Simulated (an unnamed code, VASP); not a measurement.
## InAs: VASP beside the unnamed code

File INCAR:

```
SYSTEM = InAs
PREC     = Accurate       ! precision mode
ENCUT    = 520            ! plane-wave cutoff, eV
EDIFF    = 1E-6           ! SCF threshold, eV
ISMEAR   = 0              ! smearing method
SIGMA    = 0.1            ! smearing width, eV
LREAL    = .FALSE.        ! projectors in reciprocal space
LASPH    = .TRUE.         ! aspherical terms in the spheres
NELM     = 100            ! most SCF steps
ALGO     = Normal         ! electronic algorithm
ISIF     = 2              ! what is computed and relaxed
LWAVE    = .FALSE.        ! write WAVECAR
LCHARG   = .FALSE.        ! write CHGCAR
GGA      = PE             ! functional
NBANDS   = 46             ! bands
```

Contents of KPOINTS:

```
regular mesh
0
G
  2 4 4
  0 0 0
```

POSCAR

```
InAs
1.0
    8.3340683000      0.0000000000      0.0000000000
    0.0000000000      4.7453096000      0.0000000000
    0.0000000000      0.0000000000      4.4931649400
In As
4 4
Direct
    0.7500000000      0.0000000000      0.3554073800
    0.0000000000      0.5000000000      0.0000000000
    0.2500000000      0.0000000000      0.6445926200
    0.5000000000      0.5000000000      0.0000000000
    0.7500000000      0.5000000000      0.6445926200
    0.0000000000      0.0000000000      0.0000000000
    0.2500000000      0.5000000000      0.3554073800
    0.5000000000      0.0000000000      0.0000000000
```

Input for the unnamed code:

```yaml
crystal:
  lattice:
    - [8.3340683, 0.0, 0.0]
    - [0.0, 4.7453096, 0.0]
    - [0.0, 0.0, 4.49316494]
  atoms:
    - { symbol: In, position: [0.75, 0.0, 0.35540738] }
    - { symbol: In, position: [0.0, 0.5, 0.0] }
    - { symbol: In, position: [0.25, 0.0, 0.64459262] }
    - { symbol: In, position: [0.5, 0.5, 0.0] }
    - { symbol: As, position: [0.75, 0.5, 0.64459262] }
    - { symbol: As, position: [0.0, 0.0, 0.0] }
    - { symbol: As, position: [0.25, 0.5, 0.35540738] }
    - { symbol: As, position: [0.5, 0.0, 0.0] }
basis:
  ecutwfc: 420
kpoints:
  mp_grid: { grid: [2, 4, 4] }
hamiltonian:
  xc: pbe
scf:
  occupations: { method: gaussian, width: 0.1 }
  lower_state_search: "off"
output:
  forces: true
  stress: true
  eigenvalues: true
```

Alike in both runs: task single point; functional PBE; k mesh 2 × 4 × 4; occupations gaussian, width 0.1 eV; no spin polarisation.

|  | VASP | unnamed code |
| --- | --- | --- |
| version | VASP 6.6.1 | unnamed code |
| potentials or method | VASP PAW PBE potentials, release 64 (In_d, As) | scalar-relativistic, plane waves, PAW |
| plane-wave cutoff (eV) | 520 | 420 |
| valence electrons in the cell | 72 | 112 |

|  | VASP | unnamed code | unnamed code less VASP |
| --- | --- | --- | --- |
| gap on the k mesh at the Fermi level (eV) | none | none | - |
| pressure (GPa) | 17.2 | 17.1 | -0.14 |
| traceless stress, the component that is largest in VASP (GPa) | 15.24 | 15.21 | -0.029 |
| rms of the force components (eV/Å) | 0.529 | 0.526 | -0.0027 |

Atom by atom the forces differ by 0.003 eV/Å (rms over components). A gap of «none» marks a metal or a gap that the smearing closes. VASP's potentials hold 72 valence electrons a cell and the unnamed code's 112, so a difference there can come from the potentials and not from the codes.

The k mesh is coarse, so the values compare programs but aren't converged.

Time and hardware:

- unnamed code: 15 s of wall time on 1 thread of an Arm Neoverse V1, started by `dft run input.yaml --threads 1 --pin off --max-ram 2560MiB --backend cpu --events-out ev --progress --plain --runs-dir out`.

Each time is that of a single run on a shared host, so it is rough. A time includes anything else that the run computed. The unnamed code was a development build.
